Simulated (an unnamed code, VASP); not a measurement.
## GaP: VASP beside the unnamed code

INCAR

```
PREC     = Accurate       # precision mode
ENCUT    = 500            # plane-wave cutoff, eV
EDIFF    = 1E-6           # SCF threshold, eV
ISMEAR   = 0              # smearing method
SIGMA    = 0.01           # smearing width, eV
LREAL    = F              # projectors in reciprocal space
LASPH    = T              # aspherical terms in the spheres
NELM     = 120            # most SCF steps
ALGO     = Normal         # electronic algorithm
ISIF     = 2              # what is computed and relaxed
LWAVE    = F              # write WAVECAR
LCHARG   = F              # write CHGCAR
GGA      = CA             # functional
NBANDS   = 16             # bands
GGA_COMPAT= F
```

KPOINTS

```
regular mesh
0
Gamma
  10 10 10
```

File POSCAR:

```
GaP
1.0
    0.0000000000      2.7250000000      2.7250000000
    2.7250000000      0.0000000000      2.7250000000
    2.7250000000      2.7250000000      0.0000000000
Ga P
1 1
Direct
    0.0000000000      0.0000000000      0.0000000000
    0.2500000000      0.2500000000      0.2500000000
```

Input for the unnamed code:

```yaml
crystal:
  lattice:
    - [0.0, 2.725, 2.725]
    - [2.725, 0.0, 2.725]
    - [2.725, 2.725, 0.0]
  atoms:
    - { symbol: Ga, position: [0.0, 0.0, 0.0] }
    - { symbol: P, position: [0.25, 0.25, 0.25] }
scf:
  occupations: { method: fixed }
output:
  forces: true
  stress: true
  eigenvalues: true
hamiltonian:
  xc: lda
basis:
  ecutwfc: 500
kpoints:
  mp_grid: { grid: [10, 10, 10] }
```

Alike in both runs: task single point; functional LDA; k mesh 10 × 10 × 10; no spin polarisation.

|  | VASP | unnamed code |
| --- | --- | --- |
| version | VASP 6.6.1 | unnamed code |
| potentials or method | VASP PAW LDA potentials, release 64 (Ga_d, P) | scalar-relativistic, plane waves, PAW |
| plane-wave cutoff (eV) | 500 | 500 |
| occupations | gaussian, width 0.01 eV | fixed |
| valence electrons in the cell | 18 | 18 |

|  | VASP | unnamed code | unnamed code less VASP |
| --- | --- | --- | --- |
| gap on the k mesh at the Fermi level (eV) | 1.45 | 1.45 | -0.001 |
| least direct gap on the mesh (eV) | 1.64 | 1.61 | -0.028 |
| pressure (GPa) | -2.7 | -2.7 | -0.07 |

LDA's correlation is that of Perdew and Zunger in VASP and of Perdew and Wang (1992) in the unnamed code.

Run times:

|  | VASP | unnamed code |
| --- | --- | --- |
| wall time | not given | 0.83 s |
| run on | 1 core | 4 threads |
| processor | Intel Xeon (Emerald Rapids) | Arm Neoverse V2 |
| launch command | `mpirun -np 1 vasp_std > vasp.out` | `dft run input.yaml --threads 4 --pin off --max-ram 10240MiB --backend cpu --events-out ev --progress --plain --runs-dir out` |

Each run was timed once on a host shared with other jobs, which can slow it. A time includes anything else that the run computed. The unnamed code was a development build.
